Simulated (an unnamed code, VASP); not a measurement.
# SbAs: VASP beside the unnamed code

```
Sb As
1.0
     2.02608    1.16976    3.63625
    -2.02608    1.16976    3.63625
     0.00000   -2.33951    3.63625
Sb As
1 1
Cartesian
  0.0000 0.0000 5.4544
  0.0000 0.0000 0.0000
```

Change from the starting cell: volume scaled by 1.02.

Alike in both runs: task single point; functional PBEsol; k mesh 11 × 11 × 11; occupations fermi-dirac, width 0.05 eV; no spin polarisation.

```csv
,VASP,unnamed code
version,VASP 6.6.1,unnamed code
potentials or method,"VASP PAW PBE potentials, release 64 (Sb, As), cutoff 520 eV","all-electron LAPW, scalar-relativistic"
```

|  | VASP | unnamed code | unnamed code less VASP |
| --- | --- | --- | --- |
| pressure (GPa) | -5.1 | -5.1 | -0.04 |
| traceless stress, the component that is largest in VASP (GPa) | -2.66 | -2.67 | -0.014 |

VASP's potentials were made for PBE, not for PBEsol. The unnamed code ran all-electron here, and VASP with PAW potentials.

Spin-orbit coupling is off throughout.

Time and hardware:

- unnamed code: 33 s of wall time on 1 thread of an Arm Neoverse V2, started by `dft run input.yaml --threads 1 --pin off --max-ram 3072MiB --backend cpu --events-out ev --progress --plain --runs-dir out`.

Each time is that of a single run on a host shared with other jobs, which can slow it. A run may also have computed things that aren't shown. The unnamed code was a development build. These times show the scale of the cost.
